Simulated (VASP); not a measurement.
**Al18H: single point with PBE**

System: Al18H, a slab with vacuum.

```xyz
19
Lattice="5.7071 0.0000 0.0000 -1.4268 9.7015 0.0000 0.0000 0.0000 20.2904" Properties=species:S:1:pos:R:3 pbc="T T T"
Al    1.4268    0.6295    4.0000
Al    4.2803    0.6295    4.0000
Al    1.4268    3.3172    4.9957
Al    4.2803    3.3172    4.9957
Al    0.0000    5.7950    5.1949
Al    2.8535    5.7950    5.1949
Al    1.4268    8.2728    5.3940
Al    4.2803    8.2728    5.3940
Al    0.0003    1.2390    6.4001
Al    2.8538    1.2390    6.4001
Al   -0.0072    3.9216    7.5233
Al    2.8463    3.9216    7.5233
Al    1.4238    6.3997    7.6799
Al    4.2774    6.3997    7.6799
Al   -0.0083    8.8388    7.8610
Al    2.8452    8.8388    7.8610
Al    1.4319    1.7599    8.7904
Al    4.2854    1.7599    8.7904
H     1.4319    6.6107    9.2953
```

```json
{
  "Program": "VASP 6.6.1",
  "Task": "single point",
  "Functional": "PBE",
  "Potentials or basis": "VASP PAW PBE potentials, release 64 (Al, H)",
  "Cutoff": "520 eV",
  "k mesh": "5 × 3 × 1",
  "Occupations": "gaussian, width 0.1 eV",
  "Spin": "no spin polarisation"
}
```

The largest force is 0.233 eV/Å and the band gap on the k mesh is zero (an odd number of electrons rules out a gap without spin polarisation).

Forces in eV/Å, atoms in the order of the input:
```
Al  -0.066  0.204  0.047
Al   0.059  0.182  0.018
Al   0.014 -0.057  0.022
Al  -0.016  0.100  0.030
Al  -0.066 -0.064  0.069
Al   0.067 -0.078  0.092
Al   0.004 -0.172  0.018
Al  -0.007 -0.073 -0.127
Al   0.019 -0.023  0.023
Al  -0.011  0.107 -0.015
Al  -0.062 -0.098 -0.082
Al   0.068 -0.112 -0.082
Al  -0.011 -0.111  0.146
Al   0.001  0.052 -0.107
Al  -0.180  0.142 -0.036
Al   0.182  0.128 -0.059
Al   0.002 -0.022  0.033
Al   0.003 -0.016  0.008
H    0.002 -0.089  0.002
```

Levels at points of the mesh, in eV from the Fermi level:
```csv
k point,band 24,band 25,band 26,band 27,band 28,band 29,band 30,band 31
"(0.00, 0.00, 0.00)",-1.19,-1.08,-1.02,-0.76,-0.59,-0.28,0.00,0.31
```

It took 19 min on 1 thread of Intel(R) Xeon(R) 6975P-C (Granite Rapids), with other jobs on the host, peak memory 1.1 GiB.
